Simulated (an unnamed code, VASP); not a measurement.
## One calculation of Al2Cu, two programs

```
Al Cu
1.0
    -2.96565    2.96565    2.56335
     2.96565   -2.96565    2.56335
     2.96565    2.96565   -2.56335
Al Cu
4 2
Direct
  0.15872 0.65872 0.81744
  0.65872 0.84128 0.50000
  0.84128 0.34128 0.18256
  0.34128 0.15872 0.50000
  0.75000 0.75000 0.00000
  0.25000 0.25000 0.00000
```

Alike in both runs: task single point; functional PBE; k mesh 10 × 10 × 10; occupations gaussian, width 0.15 eV; no spin polarisation.

```csv
,VASP,unnamed code
version,VASP 6.6.1,unnamed code
potentials or method,"VASP PAW PBE potentials, release 64 (Al, Cu)","scalar-relativistic, plane waves, PAW"
plane-wave cutoff (eV),520,520
valence electrons in the cell,34,50
```

|  | VASP | unnamed code | unnamed code less VASP |
| --- | --- | --- | --- |
| gap on the k mesh at the Fermi level (eV) | none | none | - |
| pressure (GPa) | -0.3 | -0.3 | -0.02 |
| traceless stress, the component that is largest in VASP (GPa) | -4.74 | -4.79 | -0.054 |
| rms of the force components (eV/Å) | 0.093 | 0.094 | +0.0015 |

Atom by atom the forces differ by 0.002 eV/Å (rms over components). A gap of «none» marks a metal or a gap that the smearing closes. VASP's potentials hold 34 valence electrons a cell and the unnamed code's 50, so a difference there can come from the potentials and not from the codes.

Time and hardware:

|  | VASP | unnamed code |
| --- | --- | --- |
| wall time | not given | 3.8 s |
| run on | 1 core | 4 threads |
| processor | Intel Xeon 6975P-C (Granite Rapids) | Intel Xeon 6975P-C (Granite Rapids) |
| launch command | `mpirun -np 1 vasp_std > vasp.out` | `dft run input.yaml --threads 4 --pin off --max-ram 8192MiB --backend cpu --events-out ev --progress --plain --runs-dir out` |

Each run was timed once on a shared host, so it is rough. A time includes anything else that the run computed. The unnamed code was a development build.
